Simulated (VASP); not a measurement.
# CdInO2: single point with PBE

Crystal: CdInO2.

```
Cd In O
1.0
     2.94935    1.71602    0.00000
     2.94935   -1.71602    0.00000
     0.12846    0.00000   -5.84062
Cd In O
1 1 2
Direct
  0.00000 0.00000 0.00000
  0.50000 0.50000 0.50000
  0.33430 0.33430 0.20670
  0.66570 0.66570 0.79330
```

- Program: VASP 6.6.1
- Task: single point
- Functional: PBE
- Potentials or basis: VASP PAW PBE potentials, release 64 (Cd, In_d, O)
- Cutoff: 600 eV
- k mesh: 6 × 6 × 3
- Occupations: fermi-dirac, width 0.001 eV
- Spin: no spin polarisation
- Dipole correction: no
- Further INCAR settings: ALGO = Normal; EDIFF = 1e-06; NBANDS = 26

```yaml
Pressure: 11.6 GPa
Largest_force: 1.006 eV/Å
Band_gap_on_the_k_mesh: zero (an odd number of electrons rules out a gap without spin polarisation)
```

Forces in eV/Å, atoms in the order of the input:
```
Cd   0.000  0.000  0.000
In   0.000  0.000  0.000
O   -0.784  0.000  0.631
O    0.784  0.000 -0.631
```

Stress tensor (GPa, compression positive):
```
 9.08  0.00 -6.63
 0.00  7.45  0.00
-6.63  0.00 18.21
```

Levels at points of the mesh, in eV from the Fermi level:
```
           k point  band 16  band 17  band 18  band 19  band 20  band 21  band 22  band 23
(0.00, 0.00, 0.00)    -3.13    -3.06    -2.10    -2.04     1.85     3.78     8.14     9.75
(0.50, 0.00, 0.00)    -3.78    -3.77    -2.46     0.44     0.99     3.33     5.66     6.31
(0.50, 0.50, 0.00)    -4.12    -3.82    -2.07     1.06     1.08     4.20     5.55     6.16
```

Run time: 52 s on 1 thread of Intel(R) Xeon(R) Processor (Emerald Rapids) (shared host), peak memory 0.22 GiB.

Caveat: the stress differs along the axes, from 7 to 18 GPa; spin-orbit coupling is left out, which moves the levels of the heavy elements; an odd number of electrons without spin polarisation forces a metal; a magnetic or distorted state may lie lower.
